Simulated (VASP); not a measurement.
# Mn (R-3m) in VASP: single point with PBE

Aim: the single point of Mn with PBE.

Program: VASP 6.6.1. These are calculated values, not measurements. Logs are shortened: lines on timing, memory, paths and dates and some standing lists are left out, and cuts for length are marked.

### Step 1. The cell of the first run

Symmetry: R-3m, No. 166, trigonal system. Conventional cell: a = 4.299 Å, b = 4.299 Å, c = 5.265 Å, α = 90.00°, β = 90.00°, γ = 120.00°. Mn (site symmetry 3m) has 14 Mn at 2.58 to 3.04 Å within 3.4 Å.

### Step 2. Single point, PBE, collinear spin, antiferromagnetic start

Contents of INCAR:

```
PREC = Accurate ; ENCUT = 500
EDIFF = 1E-6 ; ISMEAR = -1
SIGMA = 0.1 ; LREAL = F
LASPH = T ; NELM = 200
ALGO = Normal ; ISIF = 2
LWAVE = F ; LCHARG = F
ISPIN = 2 ; MAGMOM = -3.45 3.45
LORBIT = 11 ; LMAXMIX = 4
GGA = PE ; NBANDS = 24
GGA_COMPAT = F
```

Contents of KPOINTS:

```
Automatic mesh
0
Gamma
  4 4 4
```

Contents of POSCAR:

```
Mn
1.0
    3.0400000000      0.0000000000      0.0000000000
    0.0000000000      3.0400000000      0.0000000000
    0.0000000000      0.0000000000      3.0400000000
Mn
2
Direct
    0.0000000000      0.0000000000      0.0000000000
    0.5100000000      0.5100000000      0.5100000000
```

Potentials or basis: VASP PAW PBE potentials, release 64 (Mn_pv).

The run is started by

```
$ cat potpaw_PBE.64/Mn_pv/POTCAR > POTCAR
$ mpirun -np 1 vasp_std > vasp.out
```

OUTCAR:

```text
PREC = Accurate
   ENCUT = 500
   EDIFF = 1E-6
   ISMEAR = -1
   LREAL = F
   LASPH = T
   NELM = 200
   ISIF = 2
   ISPIN = 2
   LORBIT = 11
   GGA = PE

 ion  position               nearest neighbor table
   1  0.000  0.000  0.000-   2 2.58   2 2.62   2 2.62   2 2.62   2 2.65   2 2.65   2 2.65   2 2.69

   2  0.510  0.510  0.510-   1 2.58   1 2.62   1 2.62   1 2.62   1 2.65   1 2.65   1 2.65   1 2.69

  LATTYP: Found a simple cubic cell.
 ALAT       =     3.0400000000

  Lattice vectors:

 A1 = (   3.0400000000,   0.0000000000,   0.0000000000)
 A2 = (   0.0000000000,   3.0400000000,   0.0000000000)
 A3 = (   0.0000000000,   0.0000000000,   3.0400000000)

Analysis of symmetry for initial positions (statically):
=====================================================================
 Subroutine PRICEL returns:
 Original cell was already a primitive cell.

 Routine SETGRP: Setting up the symmetry group for a
 simple cubic supercell.

 Subroutine GETGRP returns: Found 12 space group operations
 (whereof  6 operations were pure point group operations)
 out of a pool of 48 trial point group operations.

The static configuration has the point symmetry C_3v.
 The point group associated with its full space group is D_3d.

Analysis of symmetry for dynamics (positions and initial velocities):
=====================================================================
 Subroutine PRICEL returns:
 Original cell was already a primitive cell.

 Routine SETGRP: Setting up the symmetry group for a
 simple cubic supercell.

 Subroutine GETGRP returns: Found 12 space group operations
 (whereof  6 operations were pure point group operations)
 out of a pool of 48 trial point group operations.

The dynamic configuration has the point symmetry C_3v.
 The point group associated with its full space group is D_3d.

Analysis of structural, dynamic, and magnetic symmetry:
=====================================================================
 Subroutine PRICEL returns:
 Original cell was already a primitive cell.

 Routine SETGRP: Setting up the symmetry group for a
 simple cubic supercell.

 Subroutine GETGRP returns: Found 12 space group operations
 (whereof  6 operations were pure point group operations)
 out of a pool of 48 trial point group operations.

The overall configuration has the point symmetry C_3v.
 The point group associated with its full space group is D_3d.

 Subroutine INISYM returns: Found 12 space group operations
 (whereof  6 operations are pure point group operations),
 and found     1 'primitive' translations

----------------------------------------------------------------------------------------

                                     Primitive cell

  volume of cell :      28.0945

  direct lattice vectors                    reciprocal lattice vectors
     3.040000000  0.000000000  0.000000000     0.328947368  0.000000000  0.000000000
     0.000000000  3.040000000  0.000000000     0.000000000  0.328947368  0.000000000
     0.000000000  0.000000000  3.040000000     0.000000000  0.000000000  0.328947368

  length of vectors
     3.040000000  3.040000000  3.040000000     0.328947368  0.328947368  0.328947368

  position of ions in fractional coordinates (direct lattice)
     0.000000000  0.000000000  0.000000000
     0.510000000  0.510000000  0.510000000

  ion indices of the primitive-cell ions
   primitive index   ion index
                 1           1
                 2           2

----------------------------------------------------------------------------------------

 KPOINTS: Automatic mesh

Automatic generation of k-mesh.
 Grid dimensions read from file:
 generate k-points for:    4    4    4

 Generating k-lattice:

  Cartesian coordinates                     Fractional coordinates (reciprocal lattice)
     0.082236842  0.000000000  0.000000000     0.250000000  0.000000000  0.000000000
     0.000000000  0.082236842  0.000000000     0.000000000  0.250000000  0.000000000
     0.000000000  0.000000000  0.082236842     0.000000000  0.000000000  0.250000000

  Length of vectors
     0.082236842  0.082236842  0.082236842

  Shift w.r.t. Gamma in fractional coordinates (k-lattice)
     0.000000000  0.000000000  0.000000000

 Subroutine IBZKPT returns following result:
 ===========================================

 Found     13 irreducible k-points:

 Following reciprocal coordinates:
            Coordinates               Weight
  0.000000  0.000000  0.000000      1.000000
  0.250000  0.000000  0.000000      6.000000
  0.500000  0.000000  0.000000      3.000000
  0.250000  0.250000  0.000000      6.000000
 -0.250000  0.250000  0.000000      6.000000
  0.500000  0.250000  0.000000     12.000000
  0.500000  0.500000  0.000000      3.000000
  0.250000  0.250000  0.250000      2.000000
 -0.250000  0.250000  0.250000      6.000000
  0.500000  0.250000  0.250000      6.000000
 -0.250000  0.500000  0.250000      6.000000
  0.500000  0.500000  0.250000      6.000000
  0.500000  0.500000  0.500000      1.000000
   k-points           NKPTS =     13   k-points in BZ     NKDIM =     13   number of bands    NBANDS=     24
   number of dos      NEDOS =    301   number of ions     NIONS =      2
   total plane-waves  NPLWV =  13824
   dimension x,y,z NGX =    24 NGY =   24 NGZ =   24
   dimension x,y,z NGXF=    48 NGYF=   48 NGZF=   48
   ions per type =               2
   NGX,Y,Z   is equivalent  to a cutoff of  13.12, 13.12, 13.12 a.u.
   NGXF,Y,Z  is equivalent  to a cutoff of  26.25, 26.25, 26.25 a.u.
 SYSTEM =  unknown system
   PREC   = accura    normal or accurate (medium, high low for compatibility)
   ISTART =      0    job   : 0-new  1-cont  2-samecut
   ICHARG =      2    charge: 1-file 2-atom 10-const
   ISPIN  =      2    spin polarized calculation?
   LNONCOLLINEAR =      F non collinear calculations
   LSORBIT =      F    spin-orbit coupling
   LASPH  =      T    aspherical Exc in radial PAW
   ENCUT  =  500.0 eV  36.75 Ry    6.06 a.u.   5.54  5.54  5.54*2*pi/ulx,y,z
   NELM   =    200;   NELMIN=  2; NELMDL= -5     # of ELM steps
   EDIFF  = 0.1E-05   stopping-criterion for ELM
   LREAL  =      F    real-space projection
   EDIFFG = 0.1E-04   stopping-criterion for IOM
   NSW    =      0    number of steps for IOM
   IBRION =     -1    ionic relax: 0-MD 1-quasi-New 2-CG
   NFREE  =      0    steps in history (QN), initial steepest desc. (CG)
   ISIF   =      2    stress and relaxation
   ISYM   =      2    0-nonsym 1-usesym 2-fastsym
   POTIM  = 0.5000    time-step for ionic-motion
   TEBEG  =    0.0;   TEEND  =   0.0 temperature during run
   PSTRESS=    0.0 pullay stress
   NELECT =      26.0000    total number of electrons
   NUPDOWN=      -1.0000    fix difference up-down
   EMIN   =  10.00;   EMAX   =-10.00  energy-range for DOS
   EFERMI =   0.00;   METHOD = LEGACY
   ISMEAR =    -1;   SIGMA  =   0.10  broadening in eV -4-tet -1-fermi 0-gaus
   EFERMI_NEDOS =   21; number of points for ismear=-14 and -15
   IALGO  =     38    algorithm
   IMIX   =      4    mixing-type and parameters
     AMIX     =   0.40;   BMIX     =  1.00
     AMIX_MAG =   1.60;   BMIX_MAG =  1.00
  volume/ion in A,a.u.               =      14.05        94.80
  Fermi-wavevector in a.u.,A,eV,Ry     =   1.595361  3.014796 34.629241  2.545177
  Thomas-Fermi vector in A             =   2.693292
   LORBIT       =     11    0 simple, 1 ext, 2 COOP (PROOUT), +10 PAW based schemes
   GGA     = PE    functional components
   LHFCALC =     F    Hartree Fock is set to
   AEXX    =    0.0000 exact exchange contribution
   IVDW    =     0    specifies the selected vdW correction
   LEPSILON=     F    determine dielectric tensor
   LRPA    =     F    only Hartree local field effects (RPA)
 spin polarized calculation
  energy-cutoff  :      500.00
  volume of cell :       28.09
 maximum number of plane-waves:       739
 NGX is ok and might be reduce to    24

 number of electron      26.0000012 magnetization      -0.0000013

 Free energy of the ion-electron system (eV)
  ---------------------------------------------------
  ext. energy  EPLUGINS =         0.00000000
  ---------------------------------------------------
  free energy    TOTEN  =       -17.59151281 eV

  energy without entropy =      -17.49335986  energy(sigma->0) =      -17.54243634

 E-fermi :   8.1131     XC(G=0): -12.3890

 val. band max:        8.0675163375   @ k =   0.5000   0.2500   0.2500
 cond. band min:       8.1964635870   @ k =   0.2500   0.0000   0.0000
 fundamental gap:      0.1289472495
 Fermi energy:         8.1130638216

 spin component 1

 k-point     1 :       0.0000    0.0000    0.0000
  band No.  band energies     occupation
      1     -41.8414      1.00000
      2     -41.8402      1.00000
      3     -41.8402      1.00000
      4     -38.4868      1.00000
      5     -38.4851      1.00000
      6     -38.4851      1.00000
[... 16 lines left out ...]
     23      25.3916      0.00000
     24      28.8677      0.00000

 k-point     2 :       0.2500    0.0000    0.0000
  band No.  band energies     occupation
      1     -41.8617      1.00000
      2     -41.8374      1.00000
      3     -41.8366      1.00000
      4     -38.5144      1.00000
      5     -38.4863      1.00000
      6     -38.4852      1.00000
[... 16 lines left out ...]
     23      25.8421      0.00000
     24      27.5074      0.00000

 k-point     3 :       0.5000    0.0000    0.0000
  band No.  band energies     occupation
      1     -41.8829      1.00000
      2     -41.8338      1.00000
      3     -41.8330      1.00000
      4     -38.5430      1.00000
      5     -38.4864      1.00000
      6     -38.4852      1.00000
[... 16 lines left out ...]
     23      22.7494      0.00000
     24      23.8597      0.00000
[... 217 lines left out ...]
 k-point    12 :       0.5000    0.5000    0.2500
  band No.  band energies     occupation
      1     -41.8802      1.00000
      2     -41.8794      1.00000
      3     -41.8520      1.00000
      4     -38.5311      1.00000
      5     -38.5300      1.00000
      6     -38.5069      1.00000
[... 16 lines left out ...]
     23      20.0149      0.00000
     24      21.1652      0.00000

 k-point    13 :       0.5000    0.5000    0.5000
  band No.  band energies     occupation
      1     -41.8752      1.00000
      2     -41.8740      1.00000
      3     -41.8740      1.00000
      4     -38.5335      1.00000
      5     -38.5318      1.00000
      6     -38.5318      1.00000
[... 16 lines left out ...]
     23      16.1258      0.00000
     24      17.5465      0.00000
 Fermi energy:         8.1130638216

 spin component 2

 k-point     1 :       0.0000    0.0000    0.0000
  band No.  band energies     occupation
      1     -41.8414      1.00000
      2     -41.8401      1.00000
      3     -41.8401      1.00000
      4     -38.4868      1.00000
      5     -38.4851      1.00000
      6     -38.4851      1.00000
[... 16 lines left out ...]
     23      25.3916      0.00000
     24      28.8677      0.00000

 k-point     2 :       0.2500    0.0000    0.0000
  band No.  band energies     occupation
      1     -41.8617      1.00000
      2     -41.8374      1.00000
      3     -41.8366      1.00000
      4     -38.5144      1.00000
      5     -38.4863      1.00000
      6     -38.4852      1.00000
[... 16 lines left out ...]
     23      25.8421      0.00000
     24      27.5075      0.00000

 k-point     3 :       0.5000    0.0000    0.0000
  band No.  band energies     occupation
      1     -41.8829      1.00000
      2     -41.8338      1.00000
      3     -41.8330      1.00000
      4     -38.5430      1.00000
      5     -38.4864      1.00000
      6     -38.4853      1.00000
[... 16 lines left out ...]
     23      22.7494      0.00000
     24      23.8597      0.00000
[... 217 lines left out ...]
 k-point    12 :       0.5000    0.5000    0.2500
  band No.  band energies     occupation
      1     -41.8802      1.00000
      2     -41.8794      1.00000
      3     -41.8520      1.00000
      4     -38.5312      1.00000
      5     -38.5300      1.00000
      6     -38.5069      1.00000
[... 16 lines left out ...]
     23      20.0149      0.00000
     24      21.1652      0.00000

 k-point    13 :       0.5000    0.5000    0.5000
  band No.  band energies     occupation
      1     -41.8752      1.00000
      2     -41.8740      1.00000
      3     -41.8740      1.00000
      4     -38.5335      1.00000
      5     -38.5318      1.00000
      6     -38.5318      1.00000
[... 16 lines left out ...]
     23      16.1258      0.00000
     24      17.5465      0.00000

------------------------ aborting loop because EDIFF is reached ----------------------------------------

  FORCE on cell =-STRESS in cart. coord.  units (eV):
  Direction    XX          YY          ZZ          XY          YZ          ZX
  --------------------------------------------------------------------------------------
  -------------------------------------------------------------------------------------
  Total       -1.0531827     -1.0531827     -1.0531827     -0.0007756     -0.0007756     -0.0007756
  in kB      -60.0611340    -60.0611340    -60.0611340     -0.0442307     -0.0442307     -0.0442307
  external PRESSURE =     -60.0611340 kB  Pullay stress =       0.0000000 kB

 VOLUME and BASIS-vectors are now :
 -----------------------------------------------------------------------------
  energy-cutoff  :      500.00
  volume of cell :       28.09
      direct lattice vectors                 reciprocal lattice vectors
     3.040000000  0.000000000  0.000000000     0.328947368  0.000000000  0.000000000
     0.000000000  3.040000000  0.000000000     0.000000000  0.328947368  0.000000000
     0.000000000  0.000000000  3.040000000     0.000000000  0.000000000  0.328947368

 POSITION                                       TOTAL-FORCE (eV/Angst)
 -----------------------------------------------------------------------------------
      0.00000      0.00000      0.00000         0.092297      0.092297      0.092297
      1.55040      1.55040      1.55040        -0.092297     -0.092297     -0.092297
 -----------------------------------------------------------------------------------
    total drift:                                0.000022      0.000022      0.000025

  FREE ENERGIE OF THE ION-ELECTRON SYSTEM (eV)
  ---------------------------------------------------
  free  energy   TOTEN  =       -17.5915128142 eV

  energy  without entropy=      -17.4933598622  energy(sigma->0) =      -17.54243634

 total charge

# of ion       s       p       d       tot
------------------------------------------
    1        0.360   6.285   4.932  11.578
    2        0.360   6.285   4.932  11.578
--------------------------------------------------
tot          0.720  12.571   9.864  23.155

 magnetization (x)

# of ion       s       p       d       tot
------------------------------------------
    1       -0.055  -0.037  -3.105  -3.196
    2        0.055   0.037   3.105   3.196
--------------------------------------------------
tot          0.000   0.000   0.000   0.000
```

Wall time 18 s (1 thread of AMD EPYC (Zen 3), shared host); peak memory 0.12 GiB.

What came out:

| Property | Result |
| --- | --- |
| Free energy | -17.5915 eV |
| Pressure | -6.0 GPa |
| Largest force | 0.160 eV/Å |
| Band gap on the k mesh | zero (filled and empty bands overlap) |
| Net moment | 0.00 μB per cell |
| Site moments | Mn -3.20, +3.20 μB |
| Valence electrons inside the program's atomic spheres | Mn 11.58 |

Forces on the atoms (eV/Å):
```
Mn   0.092  0.092  0.092
Mn  -0.092 -0.092 -0.092
```

Levels at points of the mesh, in eV from the Fermi level:
Spin up:
```tsv
k point	band 10	band 11	band 12	band 13	band 14	band 15	band 16	band 17
(0.00, 0.00, 0.00)	-2.14	-2.14	-2.14	0.48	0.48	1.55	1.55	1.55
(0.50, 0.00, 0.00)	-2.42	-2.41	-1.80	-0.59	-0.41	0.24	0.24	1.15
(0.50, 0.50, 0.00)	-2.94	-1.50	-0.63	-0.19	-0.18	0.86	1.55	1.55
(0.50, 0.50, 0.50)	-1.66	-1.66	-1.66	-1.47	-1.47	1.98	1.98	7.12
```
Spin down:
| k point | band 11 | band 12 | band 13 | band 14 | band 15 | band 16 |
| --- | --- | --- | --- | --- | --- | --- |
| (0.00, 0.00, 0.00) | -2.14 | -2.14 | 0.48 | 0.48 | 1.55 | 1.55 |
| (0.50, 0.00, 0.00) | -2.41 | -1.80 | -0.59 | -0.41 | 0.24 | 0.24 |
| (0.50, 0.50, 0.00) | -1.50 | -0.63 | -0.19 | -0.18 | 0.86 | 1.55 |
| (0.50, 0.50, 0.50) | -1.66 | -1.66 | -1.47 | -1.47 | 1.98 | 1.98 |

Caveat: the k points lie up to 0.52 Å⁻¹ apart, too coarse for converged energies and pressures of a metal; the antiferromagnetic order is the one typed at the start, and another may lie lower.

The gap in the log of VASP goes by the Fermi energy; the results here count the filled bands.